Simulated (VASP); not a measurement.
# PtS2 in VASP: single point with HSE06

Aim: the single point of PtS2 with HSE06.

Everything below comes from runs of VASP 6.6.1. Logs are shortened: lines on timing, memory, paths and dates and some standing lists are left out, and cuts for length are marked.

## Step 1: The cell of the first run

The cell holds a sheet with vacuum, 3 atoms: a = 3.524 Å, b = 3.524 Å, c = 18.492 Å, α = 90.00°, β = 90.00°, γ = 120.00°.

## Step 2: Single point, HSE06

The input, POSCAR:

```
PtS2
1.0
    3.5235577847      0.0000000000      0.0000000000
   -1.7617788924      3.0514905533      0.0000000000
    0.0000000000      0.0000000000     18.4923400962
S Pt
2 1
Direct
    0.3333333333      0.6666666667      0.4326115548
    0.6666666667      0.3333333333      0.5673884452
    0.0000000000      0.0000000000      0.5000000000
```

The input, INCAR.step1:

```
PREC = Accurate ; ENCUT = 400
EDIFF = 1E-5 ; ISMEAR = 0
SIGMA = 0.03 ; LREAL = F
LASPH = T ; NELM = 120
ALGO = Normal ; ISIF = 2
LWAVE = T ; LDIPOL = T
IDIPOL = 3 ; DIPOL = 0.5 0.5 0.500
NBANDS = 18 ; GGA = PE
GGA_COMPAT = F ; NELMDL = -8
```

The input, INCAR.step2:

```
PREC = Accurate ; ENCUT = 400
EDIFF = 1E-6 ; ISMEAR = 0
SIGMA = 0.03 ; LREAL = F
LASPH = T ; NELM = 120
ALGO = Normal ; ISIF = 2
LWAVE = F ; LCHARG = T
LDIPOL = T ; IDIPOL = 3
DIPOL = 0.5 0.5 0.500 ; GGA = PE
LHFCALC = T ; HFSCREEN = 0.2079
PRECFOCK = Normal ; LELF = T
LVHAR = T ; LVACPOTAV = T
NBANDS = 18 ; ISTART = 1
GGA_COMPAT = F
```

The input, KPOINTS:

```
regular mesh
0
Gamma
  6 6 1
```

Potentials or basis: VASP PAW PBE potentials, release 64 (S, Pt).

Run with:

```sh
$ cat potpaw_PBE.64/S/POTCAR potpaw_PBE.64/Pt/POTCAR > POTCAR
$ cp INCAR.step1 INCAR
$ mpirun -np 1 vasp_std > vasp.out
$ cp INCAR.step2 INCAR
$ mpirun -np 1 vasp_std > vasp.out
```

OUTCAR:

```text
PREC = Accurate
   ENCUT = 400
   EDIFF = 1E-6
   ISMEAR = 0
   LREAL = F
   LASPH = T
   NELM = 120
   ISIF = 2
   GGA = PE
   LHFCALC = T
   HFSCREEN = 0.2079
   PRECFOCK = Normal
   ISTART = 1

 ion  position               nearest neighbor table
   1  0.333  0.667  0.433-   3 2.39   3 2.39   3 2.39
   2  0.667  0.333  0.567-   3 2.39   3 2.39   3 2.39
   3  0.000  0.000  0.500-   1 2.39   2 2.39   2 2.39   1 2.39   2 2.39   1 2.39

  LATTYP: Found a hexagonal cell.
 ALAT       =     3.5235577847
 C/A-ratio  =     5.2482011723

  Lattice vectors:

 A1 = (   3.5235577847,   0.0000000000,   0.0000000000)
 A2 = (  -1.7617788924,   3.0514905533,   0.0000000000)
 A3 = (   0.0000000000,   0.0000000000,  18.4923400962)

Analysis of symmetry for initial positions (statically):
=====================================================================
 Subroutine PRICEL returns:
 Original cell was already a primitive cell.

 Routine SETGRP: Setting up the symmetry group for a
 hexagonal supercell.

 Subroutine GETGRP returns: Found 12 space group operations
 (whereof 12 operations were pure point group operations)
 out of a pool of 24 trial point group operations.

The static configuration has the point symmetry D_3d.

Analysis of symmetry for dynamics (positions and initial velocities):
=====================================================================
 Subroutine PRICEL returns:
 Original cell was already a primitive cell.

 Routine SETGRP: Setting up the symmetry group for a
 hexagonal supercell.

 Subroutine GETGRP returns: Found 12 space group operations
 (whereof 12 operations were pure point group operations)
 out of a pool of 24 trial point group operations.

The dynamic configuration has the point symmetry D_3d.

 Subroutine INISYM returns: Found 12 space group operations
 (whereof 12 operations are pure point group operations),
 and found     1 'primitive' translations

----------------------------------------------------------------------------------------

                                     Primitive cell

  volume of cell :     198.8316

  direct lattice vectors                    reciprocal lattice vectors
     3.523557785  0.000000000  0.000000000     0.283804059  0.163854350  0.000000000
    -1.761778892  3.051490553  0.000000000     0.000000000  0.327708699  0.000000000
     0.000000000  0.000000000 18.492340096     0.000000000  0.000000000  0.054076444

  length of vectors
     3.523557785  3.523557785 18.492340096     0.327708699  0.327708699  0.054076444

  position of ions in fractional coordinates (direct lattice)
     0.333333333  0.666666667  0.432611555
     0.666666667  0.333333333  0.567388445
     0.000000000  0.000000000  0.500000000

  ion indices of the primitive-cell ions
   primitive index   ion index
                 1           1
                 2           2
                 3           3

----------------------------------------------------------------------------------------

 KPOINTS: regular mesh

Automatic generation of k-mesh.
 Grid dimensions read from file:
 generate k-points for:    6    6    1

 Generating k-lattice:

  Cartesian coordinates                     Fractional coordinates (reciprocal lattice)
     0.047300676  0.027309058  0.000000000     0.166666667  0.000000000  0.000000000
     0.000000000  0.054618117  0.000000000     0.000000000  0.166666667  0.000000000
     0.000000000  0.000000000  0.054076444     0.000000000  0.000000000  1.000000000

  Length of vectors
     0.054618117  0.054618117  0.054076444

  Shift w.r.t. Gamma in fractional coordinates (k-lattice)
     0.000000000  0.000000000  0.000000000

 Subroutine IBZKPT returns following result:
 ===========================================

 Found      7 irreducible k-points:

 Following reciprocal coordinates:
            Coordinates               Weight
  0.000000  0.000000  0.000000      1.000000
  0.166667 -0.000000  0.000000      6.000000
  0.333333 -0.000000  0.000000      6.000000
  0.500000  0.000000  0.000000      3.000000
  0.166667  0.166667  0.000000      6.000000
  0.333333  0.166667  0.000000     12.000000
  0.333333  0.333333  0.000000      2.000000
   k-points           NKPTS =      7   k-points in BZ     NKDIM =     36   number of bands    NBANDS=     18
   number of dos      NEDOS =    301   number of ions     NIONS =      3
   total plane-waves  NPLWV =  72576
   dimension x,y,z NGX =    24 NGY =   24 NGZ =  126
   dimension x,y,z NGXF=    48 NGYF=   48 NGZF=  252
   ions per type =               2   1
   NGX,Y,Z   is equivalent  to a cutoff of  11.32, 11.32, 11.33 a.u.
   NGXF,Y,Z  is equivalent  to a cutoff of  22.65, 22.65, 22.65 a.u.
 SYSTEM =  unknown system
   PREC   = accura    normal or accurate (medium, high low for compatibility)
   ISTART =      1    job   : 0-new  1-cont  2-samecut
   ICHARG =      0    charge: 1-file 2-atom 10-const
   ISPIN  =      1    spin polarized calculation?
   LNONCOLLINEAR =      F non collinear calculations
   LSORBIT =      F    spin-orbit coupling
   LASPH  =      T    aspherical Exc in radial PAW
   ENCUT  =  400.0 eV  29.40 Ry    5.42 a.u.   5.75  5.75 30.16*2*pi/ulx,y,z
   NELM   =    120;   NELMIN=  2; NELMDL=  0     # of ELM steps
   EDIFF  = 0.1E-05   stopping-criterion for ELM
   LREAL  =      F    real-space projection
   EDIFFG = 0.1E-04   stopping-criterion for IOM
   NSW    =      0    number of steps for IOM
   IBRION =     -1    ionic relax: 0-MD 1-quasi-New 2-CG
   NFREE  =      0    steps in history (QN), initial steepest desc. (CG)
   ISIF   =      2    stress and relaxation
   ISYM   =      3    0-nonsym 1-usesym 2-fastsym
   POTIM  = 0.5000    time-step for ionic-motion
   TEBEG  =    0.0;   TEEND  =   0.0 temperature during run
   PSTRESS=    0.0 pullay stress
   NELECT =      22.0000    total number of electrons
   NUPDOWN=      -1.0000    fix difference up-down
   EMIN   =  10.00;   EMAX   =-10.00  energy-range for DOS
   EFERMI =   0.00;   METHOD = LEGACY
   ISMEAR =     0;   SIGMA  =   0.03  broadening in eV -4-tet -1-fermi 0-gaus
   EFERMI_NEDOS =   21; number of points for ismear=-14 and -15
   IALGO  =     38    algorithm
   IMIX   =      1    mixing-type and parameters
     AMIX     =   0.40;   BMIX     =  1.00
     AMIX_MAG =   1.60;   BMIX_MAG =  1.00
  volume/ion in A,a.u.               =      66.28       447.26
  Fermi-wavevector in a.u.,A,eV,Ry     =   0.785936  1.485204  8.404260  0.617696
  Thomas-Fermi vector in A             =   1.890373
   LORBIT       =      0    0 simple, 1 ext, 2 COOP (PROOUT), +10 PAW based schemes
   GGA     = PE    functional components
   LHFCALC =     T    Hartree Fock is set to
   PRECFOCK=normal    Normal, Fast or Accurate (Low or Medium for compatibility)
   ENCUT4O =  -1.0   cutoff for four orbital integrals eV
   NKREDX  =     1    reduce k-point grid by
   NKREDY  =     1    reduce k-point grid by
   NKREDZ  =     1    reduce k-point grid by
   AEXX    =    0.2500 exact exchange contribution
   HFSCREEN=    0.2079 screening length (either q_TF or 0.3 A-1)
   HFSCREENC=   0.2079 screening length for correlation (either q_TF or 0.3 A-1)
   ENCUTFOCK=  -1.0 apply spherical cutoff to Coloumb kernel
   IVDW    =     0    specifies the selected vdW correction
   LEPSILON=     F    determine dielectric tensor
   LRPA    =     F    only Hartree local field effects (RPA)
 non-spin polarized calculation
 Gauss-broadening in eV      SIGMA  =   0.03
  energy-cutoff  :      400.00
  volume of cell :      198.83
 maximum number of plane-waves:      3632
 NGX is ok and might be reduce to    24

 number of electron      21.9999990 magnetization

 dipolmoment           0.000000      0.000000     -0.000000 electrons x Angstroem

 Free energy of the ion-electron system (eV)
  ---------------------------------------------------
  ext. energy  EPLUGINS =         0.00000000
  ---------------------------------------------------
  free energy    TOTEN  =       -18.69579806 eV

  energy without entropy =      -18.69579806  energy(sigma->0) =      -18.69579806

 E-fermi :  -3.5114     XC(G=0):  -2.9606

 val. band max:       -3.6670638543   @ k =   0.1667   0.1667   0.0000
 cond. band min:      -0.7133046334   @ k =   0.1667  -0.0000   0.0000
 fundamental gap:      2.9537592209
 Fermi energy:        -3.5113697591

 k-point     1 :       0.0000    0.0000    0.0000
  band No.  band energies     occupation
      1     -19.0771      2.00000
      2     -16.6604      2.00000
      3      -9.7118      2.00000
      4      -9.7118      2.00000
      5      -9.6763      2.00000
      6      -7.1921      2.00000
      7      -7.1921      2.00000
      8      -4.8392      2.00000
      9      -4.2776      2.00000
     10      -3.7111      2.00000
     11      -3.7111      2.00000
     12       0.5612      0.00000
     13       0.5612      0.00000
     14       2.7082      0.00000
     15       3.0660      0.00000
     16       3.6330      0.00000
     17       3.7631      0.00000
     18       5.1009      0.00000

 k-point     2 :       0.1667   -0.0000    0.0000
  band No.  band energies     occupation
      1     -18.6987      2.00000
      2     -16.7338      2.00000
      3      -9.7227      2.00000
      4      -9.4695      2.00000
      5      -9.3215      2.00000
      6      -7.6669      2.00000
      7      -7.4116      2.00000
      8      -5.6947      2.00000
      9      -3.8706      2.00000
     10      -3.7717      2.00000
     11      -3.7426      2.00000
     12      -0.7133      0.00000
     13       0.2249      0.00000
     14       3.3135      0.00000
     15       3.5438      0.00000
     16       4.3364      0.00000
     17       4.5829      0.00000
     18       5.3670      0.00000

 k-point     3 :       0.3333   -0.0000    0.0000
  band No.  band energies     occupation
      1     -17.7942      2.00000
      2     -16.8689      2.00000
      3      -9.9503      2.00000
      4      -9.1215      2.00000
      5      -8.7788      2.00000
      6      -8.2960      2.00000
      7      -7.3030      2.00000
      8      -6.1783      2.00000
      9      -5.0140      2.00000
     10      -4.5571      2.00000
     11      -4.2079      2.00000
     12      -0.5259      0.00000
     13       0.1986      0.00000
     14       3.2431      0.00000
     15       4.7029      0.00000
     16       4.8281      0.00000
     17       5.3277      0.00000
     18       5.7998      0.00000

 k-point     4 :       0.5000    0.0000    0.0000
  band No.  band energies     occupation
      1     -17.2953      2.00000
      2     -16.8389      2.00000
      3     -10.7263      2.00000
      4      -9.0960      2.00000
      5      -8.3318      2.00000
      6      -7.7792      2.00000
      7      -6.4953      2.00000
      8      -6.3094      2.00000
      9      -5.7248      2.00000
     10      -5.6617      2.00000
     11      -5.1647      2.00000
     12       0.2673      0.00000
     13       0.3544      0.00000
     14       3.0530      0.00000
     15       4.2260      0.00000
     16       5.8010      0.00000
     17       6.4916      0.00000
     18       6.9680      0.00000

 k-point     5 :       0.1667    0.1667    0.0000
  band No.  band energies     occupation
      1     -18.0420      2.00000
      2     -16.8445      2.00000
      3      -9.5802      2.00000
      4      -9.3121      2.00000
      5      -8.8652      2.00000
      6      -8.0611      2.00000
      7      -7.8445      2.00000
      8      -6.2428      2.00000
      9      -4.5144      2.00000
     10      -4.3471      2.00000
     11      -3.6671      2.00000
     12      -0.6670      0.00000
     13      -0.4737      0.00000
     14       4.2083      0.00000
     15       4.2509      0.00000
     16       4.8715      0.00000
     17       5.3123      0.00000
     18       5.9545      0.00000

 k-point     6 :       0.3333    0.1667    0.0000
  band No.  band energies     occupation
      1     -17.2492      2.00000
      2     -16.9128      2.00000
      3     -10.1691      2.00000
      4      -9.2999      2.00000
      5      -8.4380      2.00000
      6      -7.8993      2.00000
      7      -7.4634      2.00000
      8      -6.3354      2.00000
      9      -5.9139      2.00000
     10      -5.1671      2.00000
     11      -4.2632      2.00000
     12      -0.6009      0.00000
     13       0.0738      0.00000
     14       3.9296      0.00000
     15       5.2901      0.00000
     16       5.8287      0.00000
     17       6.3115      0.00000
     18       6.8893      0.00000

 k-point     7 :       0.3333    0.3333    0.0000
  band No.  band energies     occupation
      1     -16.9404      2.00000
      2     -16.9404      2.00000
      3      -9.4723      2.00000
      4      -9.4216      2.00000
      5      -9.4216      2.00000
      6      -7.5203      2.00000
      7      -7.5203      2.00000
      8      -6.8361      2.00000
      9      -6.0658      2.00000
     10      -4.6736      2.00000
     11      -4.6736      2.00000
     12      -0.5365      0.00000
     13      -0.5365      0.00000
     14       4.5767      0.00000
     15       6.4949      0.00000
     16       6.4949      0.00000
     17       6.9453      0.00000
     18       7.1905      0.00000

------------------------ aborting loop because EDIFF is reached ----------------------------------------

  FORCE on cell =-STRESS in cart. coord.  units (eV):
  Direction    XX          YY          ZZ          XY          YZ          ZX
  --------------------------------------------------------------------------------------
  -------------------------------------------------------------------------------------
  Total       -0.6428145     -0.6428145     -0.8225261      0.0000000     -0.0000000     -0.0000000
  in kB       -5.1797754     -5.1797754     -6.6278853      0.0000000     -0.0000000     -0.0000000
  external PRESSURE =      -5.6624787 kB  Pullay stress =       0.0000000 kB

 VOLUME and BASIS-vectors are now :
 -----------------------------------------------------------------------------
  energy-cutoff  :      400.00
  volume of cell :      198.83
      direct lattice vectors                 reciprocal lattice vectors
     3.523557785  0.000000000  0.000000000     0.283804059  0.163854350  0.000000000
    -1.761778892  3.051490553  0.000000000     0.000000000  0.327708699  0.000000000
     0.000000000  0.000000000 18.492340096     0.000000000  0.000000000  0.054076444

 POSITION                                       TOTAL-FORCE (eV/Angst)
 -----------------------------------------------------------------------------------
     -0.00000      2.03433      8.00000         0.000000      0.000000      0.318494
      1.76178      1.01716     10.49234        -0.000000      0.000000     -0.318494
      0.00000      0.00000      9.24617         0.000000      0.000000      0.000000
 -----------------------------------------------------------------------------------
    total drift:                               -0.000001     -0.000000      0.000001

  FREE ENERGIE OF THE ION-ELECTRON SYSTEM (eV)
  ---------------------------------------------------
  free  energy   TOTEN  =       -18.6957980650 eV

  energy  without entropy=      -18.6957980650  energy(sigma->0) =      -18.69579806

 vacuum level on the upper side and lower side of the slab         3.366         3.366
```

Wall time 6.2 min (1 thread of Oxide Virtual Turin-like, shared host); peak memory 0.33 GiB.

Results:

- Free energy: -18.6958 eV
- Largest force: 0.318 eV/Å
- Band gap on the k mesh: 2.95 eV (least direct gap 3.00 eV)

Forces on the atoms (eV/Å):
```
S    0.000  0.000  0.318
S    0.000  0.000 -0.318
Pt   0.000  0.000  0.000
```

Caveat: the PAW data sets were made with another functional, which shifts forces and pressure a little; spin-orbit coupling is left out, which moves the levels of the heavy elements.
